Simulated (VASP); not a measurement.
# KAl4 (P6/mmm) in VASP: single point with PBE

Aim: the single point of KAl4 with PBE.

All numbers are computed with VASP 6.6.1; they aren't measurements. Logs are shortened: lines on timing, memory, paths and dates and some standing lists are left out, and cuts for length are marked.

## (1) The cell of the first run

Symmetry: P6/mmm, No. 191, hexagonal system. Conventional cell: a = 5.433 Å, b = 5.433 Å, c = 5.223 Å, α = 90.00°, β = 90.00°, γ = 120.00°. Within 4.1 Å of K (site symmetry 6/mmm) lie 18 Al at 3.14 to 4.08 Å. Al (site symmetry -6m2) has 5 Al at 2.61 to 3.14 Å and 3 K at 3.14 Å within 3.4 Å. Within 3.4 Å of Al (site symmetry -6m2) lie 5 Al at 2.61 to 3.14 Å.

## (2) Single point, PBE

File INCAR:

```
ALGO     = Normal         # electronic algorithm
EDIFF    = 1E-6           # SCF threshold, eV
ENCUT    = 500            # plane-wave cutoff, eV
GGA      = PE             # functional
GGA_COMPAT= False        
ISIF     = 2              # what is computed and relaxed
ISMEAR   = 0              # smearing method
LASPH    = True           # aspherical terms in the spheres
LCHARG   = False          # write CHGCAR
LREAL    = False          # projectors in reciprocal space
LWAVE    = False          # write WAVECAR
NBANDS   = 18             # bands
NELM     = 120            # most SCF steps
PREC     = Accurate       # precision mode
SIGMA    = 0.1            # smearing width, eV
```

File KPOINTS:

```
k-points
0
Gamma
  9 9 8
```

File POSCAR:

```
KAl4
1.0
    5.4328977370      0.0000000000      0.0000000000
   -2.7164488685      4.7050274564      0.0000000000
    0.0000000000      0.0000000000      5.2231536916
K Al
1 4
Direct
    0.0000000000      0.0000000000      0.0000000000
    0.3333333333      0.6666666667      0.0000000000
    0.6666666667      0.3333333333      0.0000000000
    0.3333333333      0.6666666667      0.5000000000
    0.6666666667      0.3333333333      0.5000000000
```

Potentials or basis: VASP PAW PBE potentials, release 64 (K_sv, Al).

Command:

```console
> cat potpaw_PBE.64/K_sv/POTCAR potpaw_PBE.64/Al/POTCAR > POTCAR
> mpirun -np 1 vasp_std > vasp.out
```

OUTCAR:

```text
EDIFF = 1E-6
   ENCUT = 500
   GGA = PE
   ISIF = 2
   ISMEAR = 0
   LASPH = True
   LREAL = False
   NELM = 120
   PREC = Accurate

 ion  position               nearest neighbor table
   1  0.000  0.000  0.000-   2 3.14   3 3.14   2 3.14   3 3.14   3 3.14   2 3.14
   2  0.333  0.667  0.000-   4 2.61   4 2.61   3 3.14   1 3.14   3 3.14   1 3.14   1 3.14   3 3.14

   3  0.667  0.333  0.000-   5 2.61   5 2.61   2 3.14   1 3.14   2 3.14   1 3.14   1 3.14   2 3.14

   4  0.333  0.667  0.500-   2 2.61   2 2.61   5 3.14   5 3.14   5 3.14
   5  0.667  0.333  0.500-   3 2.61   3 2.61   4 3.14   4 3.14   4 3.14

  LATTYP: Found a hexagonal cell.
 ALAT       =     5.4328977370
 C/A-ratio  =     0.9613937064

  Lattice vectors:

 A1 = (   5.4328977370,   0.0000000000,   0.0000000000)
 A2 = (  -2.7164488685,   4.7050274564,   0.0000000000)
 A3 = (   0.0000000000,   0.0000000000,   5.2231536916)

Analysis of symmetry for initial positions (statically):
=====================================================================
 Subroutine PRICEL returns:
 Original cell was already a primitive cell.

 Routine SETGRP: Setting up the symmetry group for a
 hexagonal supercell.

 Subroutine GETGRP returns: Found 24 space group operations
 (whereof 24 operations were pure point group operations)
 out of a pool of 24 trial point group operations.

The static configuration has the point symmetry D_6h.

Analysis of symmetry for dynamics (positions and initial velocities):
=====================================================================
 Subroutine PRICEL returns:
 Original cell was already a primitive cell.

 Routine SETGRP: Setting up the symmetry group for a
 hexagonal supercell.

 Subroutine GETGRP returns: Found 24 space group operations
 (whereof 24 operations were pure point group operations)
 out of a pool of 24 trial point group operations.

The dynamic configuration has the point symmetry D_6h.

 Subroutine INISYM returns: Found 24 space group operations
 (whereof 24 operations are pure point group operations),
 and found     1 'primitive' translations

----------------------------------------------------------------------------------------

                                     Primitive cell

  volume of cell :     133.5139

  direct lattice vectors                    reciprocal lattice vectors
     5.432897737  0.000000000  0.000000000     0.184063836  0.106269305  0.000000000
[... 95 lines left out ...]
   NSW    =      0    number of steps for IOM
   IBRION =     -1    ionic relax: 0-MD 1-quasi-New 2-CG
   NFREE  =      0    steps in history (QN), initial steepest desc. (CG)
   ISIF   =      2    stress and relaxation
   ISYM   =      2    0-nonsym 1-usesym 2-fastsym
   POTIM  = 0.5000    time-step for ionic-motion
   TEBEG  =    0.0;   TEEND  =   0.0 temperature during run
   PSTRESS=    0.0 pullay stress
   NELECT =      21.0000    total number of electrons
   NUPDOWN=      -1.0000    fix difference up-down
   EMIN   =  10.00;   EMAX   =-10.00  energy-range for DOS
   EFERMI =   0.00;   METHOD = LEGACY
   ISMEAR =     0;   SIGMA  =   0.10  broadening in eV -4-tet -1-fermi 0-gaus
   EFERMI_NEDOS =   21; number of points for ismear=-14 and -15
   IALGO  =     38    algorithm
   IMIX   =      4    mixing-type and parameters
     AMIX     =   0.40;   BMIX     =  1.00
     AMIX_MAG =   1.60;   BMIX_MAG =  1.00
  volume/ion in A,a.u.               =      26.70       180.20
  Fermi-wavevector in a.u.,A,eV,Ry     =   0.883702  1.669954 10.625183  0.780929
  Thomas-Fermi vector in A             =   2.004503
   LORBIT       =      0    0 simple, 1 ext, 2 COOP (PROOUT), +10 PAW based schemes
   GGA     = PE    functional components
   LHFCALC =     F    Hartree Fock is set to
   AEXX    =    0.0000 exact exchange contribution
   IVDW    =     0    specifies the selected vdW correction
   LEPSILON=     F    determine dielectric tensor
   LRPA    =     F    only Hartree local field effects (RPA)
 non-spin polarized calculation
 Gauss-broadening in eV      SIGMA  =   0.10
  energy-cutoff  :      500.00
  volume of cell :      133.51
 maximum number of plane-waves:      3432
 NGX is ok and might be reduce to    40

 number of electron      20.9999999 magnetization

 Free energy of the ion-electron system (eV)
  ---------------------------------------------------
  ext. energy  EPLUGINS =         0.00000000
  ---------------------------------------------------
  free energy    TOTEN  =       -13.53571018 eV

  energy without entropy =      -13.52491821  energy(sigma->0) =      -13.53031420

 E-fermi :   3.4420     XC(G=0):  -8.3832

 val. band max:        3.4357553092   @ k =   0.1111  -0.0000   0.2500
 cond. band min:       3.4831228093   @ k =   0.1111   0.1111   0.5000
 fundamental gap:      0.0473675001
 Fermi energy:         3.4420300714

 k-point     1 :       0.0000    0.0000    0.0000
  band No.  band energies     occupation
      1     -27.3866      2.00000
      2     -11.0174      2.00000
      3     -11.0174      2.00000
      4     -10.8617      2.00000
      5      -4.6414      2.00000
      6      -0.2778      2.00000
[... 481 lines left out ...]
      5      -2.9979      2.00000
      6      -2.9979      2.00000
[... 10 lines left out ...]
     17       7.8401      0.00000
     18       7.8401      0.00000

 [... further k-points ...]

------------------------ aborting loop because EDIFF is reached ----------------------------------------

  FORCE on cell =-STRESS in cart. coord.  units (eV):
  Direction    XX          YY          ZZ          XY          YZ          ZX
  --------------------------------------------------------------------------------------
  -------------------------------------------------------------------------------------
  Total        0.0412895      0.0412895     -0.0246470      0.0000000     -0.0000000      0.0000000
  in kB        0.4954774      0.4954774     -0.2957663      0.0000000     -0.0000000      0.0000000
  external PRESSURE =       0.2317295 kB  Pullay stress =       0.0000000 kB

 VOLUME and BASIS-vectors are now :
 -----------------------------------------------------------------------------
  energy-cutoff  :      500.00
  volume of cell :      133.51
      direct lattice vectors                 reciprocal lattice vectors
     5.432897737  0.000000000  0.000000000     0.184063836  0.106269305  0.000000000
    -2.716448869  4.705027456  0.000000000     0.000000000  0.212538611  0.000000000
     0.000000000  0.000000000  5.223153692     0.000000000  0.000000000  0.191455213

 POSITION                                       TOTAL-FORCE (eV/Angst)
 -----------------------------------------------------------------------------------
      0.00000      0.00000      0.00000         0.000000      0.000000      0.000000
     -0.00000      3.13668      0.00000         0.000000     -0.000000      0.000000
      2.71645      1.56834      0.00000        -0.000000      0.000000      0.000000
     -0.00000      3.13668      2.61158         0.000000      0.000000      0.000000
      2.71645      1.56834      2.61158        -0.000000      0.000000     -0.000000
 -----------------------------------------------------------------------------------
    total drift:                                0.000000     -0.000000      0.000000

  FREE ENERGIE OF THE ION-ELECTRON SYSTEM (eV)
  ---------------------------------------------------
  free  energy   TOTEN  =       -13.5357101790 eV

  energy  without entropy=      -13.5249182145  energy(sigma->0) =      -13.53031420
```

OSZICAR:

```text
N       E                     dE             d eps       ncg     rms          rms(c)
DAV:   1     0.639798045143E+02    0.63980E+02   -0.75065E+03  2160   0.902E+02
DAV:   2    -0.960575101557E+01   -0.73586E+02   -0.71678E+02  2714   0.184E+02
DAV:   3    -0.135993231433E+02   -0.39936E+01   -0.39651E+01  3056   0.346E+01
DAV:   4    -0.138185584294E+02   -0.21924E+00   -0.21909E+00  3466   0.647E+00
DAV:   5    -0.138214729009E+02   -0.29145E-02   -0.29141E-02  3006   0.706E-01    0.585E+00
DAV:   6    -0.136128200991E+02    0.20865E+00   -0.23531E-01  2482   0.189E+00    0.385E+00
DAV:   7    -0.135358905645E+02    0.76930E-01   -0.20806E-01  2776   0.183E+00    0.109E+00
DAV:   8    -0.135356045100E+02    0.28605E-03   -0.25577E-02  2936   0.783E-01    0.307E-01
DAV:   9    -0.135356098981E+02   -0.53882E-05   -0.21258E-03  2832   0.241E-01    0.148E-01
DAV:  10    -0.135357118711E+02   -0.10197E-03   -0.37149E-04  2608   0.109E-01    0.355E-02
DAV:  11    -0.135357018559E+02    0.10015E-04   -0.54815E-05  2836   0.463E-02    0.153E-02
DAV:  12    -0.135357097061E+02   -0.78503E-05   -0.11021E-05  2406   0.159E-02    0.544E-03
DAV:  13    -0.135357101790E+02   -0.47286E-06   -0.11788E-06  2254   0.568E-03
   1 F= -.13535710E+02 E0= -.13530314E+02  d E =-.107920E-01
```

stdout:

```text
POSCAR found type information on POSCAR K Al
 POSCAR found :  2 types and       5 ions
 scaLAPACK will be used
 LDA part: xc-table for (Slater+PW92), standard interpolation
 POSCAR, INCAR and KPOINTS ok, starting setup
 FFT: planning ... GRIDC
 FFT: planning ... GRID_SOFT
 FFT: planning ... GRID
 WAVECAR not read
 entering main loop
```

Run time: 99 s. Hardware: 1 thread of Intel Xeon (Emerald Rapids), shared host; peak memory 0.31 GiB.

Results:

| Quantity | Value |
| --- | --- |
| Free energy | -13.5357 eV |
| Pressure | 0.0 GPa |
| Band gap on the k mesh | zero (an odd number of electrons rules out a gap without spin polarisation) |

Levels at points of the mesh, in eV from the Fermi level:
| k point | band 7 | band 8 | band 9 | band 10 | band 11 | band 12 | band 13 | band 14 |
| --- | --- | --- | --- | --- | --- | --- | --- | --- |
| (0.00, 0.00, 0.00) | -2.88 | -2.76 | -2.01 | -2.01 | 0.35 | 1.08 | 1.08 | 2.20 |
| (0.00, 0.00, 0.50) | -2.50 | -2.35 | -1.09 | -1.09 | -0.34 | -0.34 | 1.64 | 1.64 |

The gap in the log of VASP goes by the Fermi energy; the results here count the filled bands.